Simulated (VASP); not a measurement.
Write the native input for VASP 6.6.1 that does the following.

```
Task                   : single point
Functional             : PBE
Potentials or basis    : VASP PAW PBE potentials, release 64 (Sc_sv, In_d, S)
Cutoff                 : 520 eV
k mesh                 : 12 × 12 × 12
Occupations            : gaussian, width 0.1 eV
Spin                   : no spin polarisation
Dipole correction      : no
Further INCAR settings : ALGO = Normal; EDIFF = 1e-06; NBANDS = 29
```

The structure of ScInS3 lies in POSCAR:

```
ScInS3
1.0
    3.2865874844      1.8975121688      3.3504631341
   -3.2865874844      1.8975121688      3.3504631341
    0.0000000000     -3.7950243377      3.3504631341
Sc In S
1 1 3
Direct
    0.5000000000      0.5000000000      0.5000000000
    0.0000000000      0.0000000000      0.0000000000
    0.5000000000      0.1321704839      0.8678295161
    0.1321704839      0.8678295161      0.5000000000
    0.8678295161      0.5000000000      0.1321704839
```

The cell was generated, and may not be a known phase.

The input as run:

INCAR

```
SYSTEM = ScInS3
ALGO     = Normal         ! electronic algorithm
EDIFF    = 1E-6           ! SCF threshold, eV
ENCUT    = 520            ! plane-wave cutoff, eV
GGA      = PE             ! functional
ISIF     = 2              ! what is computed and relaxed
ISMEAR   = 0              ! smearing method
LASPH    = .TRUE.         ! aspherical terms in the spheres
LCHARG   = .FALSE.        ! write CHGCAR
LREAL    = .FALSE.        ! projectors in reciprocal space
LWAVE    = .FALSE.        ! write WAVECAR
NBANDS   = 29             ! bands
NELM     = 60             ! most SCF steps
PREC     = Accurate       ! precision mode
SIGMA    = 0.1            ! smearing width, eV
```

KPOINTS

```
k-points
0
G
  12 12 12
  0 0 0
```

Potentials or basis: VASP PAW PBE potentials, release 64 (Sc_sv, In_d, S).

The run is started by

```bash
$ cat potpaw_PBE.64/Sc_sv/POTCAR potpaw_PBE.64/In_d/POTCAR potpaw_PBE.64/S/POTCAR > POTCAR
$ mpirun -np 1 vasp_std > vasp.out
```

Results of the run:

The pressure is 0.0 GPa and the largest force is 0.026 eV/Å. The band gap on the k mesh is zero (bands 21 and 22 overlap by 0.02 eV).

Caveat: semilocal functionals underestimate gaps, and a narrow one can read as zero; spin-orbit coupling is left out, which moves the levels of the heavy elements.

It took 8.1 min on 1 thread of Intel(R) Xeon(R) Platinum 8559C (Emerald Rapids) (shared host), peak memory 0.73 GiB.
